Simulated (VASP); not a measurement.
A run of VASP 6.6.1:

Contents of INCAR:

```
SYSTEM = MoS2
ALGO     = Normal         ! electronic algorithm
DIPOL    = 0.5 0.5 0.322
EDIFF    = 1E-7           ! SCF threshold, eV
ENCUT    = 520            ! plane-wave cutoff, eV
GGA      = PE             ! functional
IDIPOL   = 3            
ISIF     = 2              ! what is computed and relaxed
ISMEAR   = 0              ! smearing method
IVDW     = 12             ! dispersion correction
LASPH    = .TRUE.         ! aspherical terms in the spheres
LCHARG   = .FALSE.        ! write CHGCAR
LDIPOL   = .TRUE.       
LREAL    = .FALSE.        ! projectors in reciprocal space
LWAVE    = .FALSE.        ! write WAVECAR
NBANDS   = 35             ! bands
NELM     = 80             ! most SCF steps
PREC     = Accurate       ! precision mode
SIGMA    = 0.02           ! smearing width, eV
```

KPOINTS

```
k-points
0
G
  12 12 1
  0 0 0
```

File POSCAR:

```
MoS2
1.0
    3.1600000000      0.0000000000      0.0000000000
   -1.5800000000      2.7366402760      0.0000000000
    0.0000000000      0.0000000000     42.3539999998
S Mo
4 2
Direct
    0.6666666667      0.3333333333      0.2135673414
    0.6666666667      0.3333333333      0.2874249774
    0.3333333333      0.6666666667      0.3565991998
    0.3333333333      0.6666666667      0.4304568358
    0.3333333333      0.6666666667      0.2505162660
    0.6666666667      0.3333333333      0.3935079112
```

Potentials or basis: VASP PAW PBE potentials, release 64 (S, Mo_sv).

Run with:

```sh
$ cat potpaw_PBE.64/S/POTCAR potpaw_PBE.64/Mo_sv/POTCAR > POTCAR
$ mpirun -np 1 vasp_std > vasp.out
```

Hardware: 1 thread of Intel(R) Xeon(R) Platinum 8488C (Sapphire Rapids), on a shared host.

Question: How long does it take, and how much memory?

Answer: Wall time 7 min on 1 thread of Intel(R) Xeon(R) Platinum 8488C (Sapphire Rapids), on a shared host, peak memory 0.55 GiB. Counts: scf iterations 27, k points 19.
